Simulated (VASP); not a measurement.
A run of VASP 6.6.1:

Contents of INCAR:

```
ALGO = Normal ; EDIFF = 1E-6
ENCUT = 500 ; GGA = PE
GGA_COMPAT = F ; ISIF = 2
ISMEAR = -1 ; LASPH = T
LCHARG = F ; LREAL = F
LWAVE = F ; NBANDS = 12
NELM = 120 ; PREC = Accurate
SIGMA = 0.1
```

The input KPOINTS:

```
k-points
0
Gamma
  11 11 11
```

POSCAR

```
Sb
1.0
    2.0796260226     -1.2006726440      3.3995463872
    0.0000000000      2.4013452880      3.3995463872
   -2.0796260226     -1.2006726440      3.3995463872
Sb
2
Direct
    0.2499640547      0.2499640547      0.2499640547
   -0.2499640547     -0.2499640547     -0.2499640547
```

Potentials or basis: VASP PAW PBE potentials, release 64 (Sb).

Command:

```sh
$ cat potpaw_PBE.64/Sb/POTCAR > POTCAR
$ mpirun -np 1 vasp_std > vasp.out
```

Hardware: 1 thread of Intel Xeon 8481C (shared host).

Q: How long does it take, and how much memory?

A: It took 58 s on 1 thread of Intel Xeon 8481C, on a shared host, peak memory 0.22 GiB. Counts: scf iterations 11, k points 146.
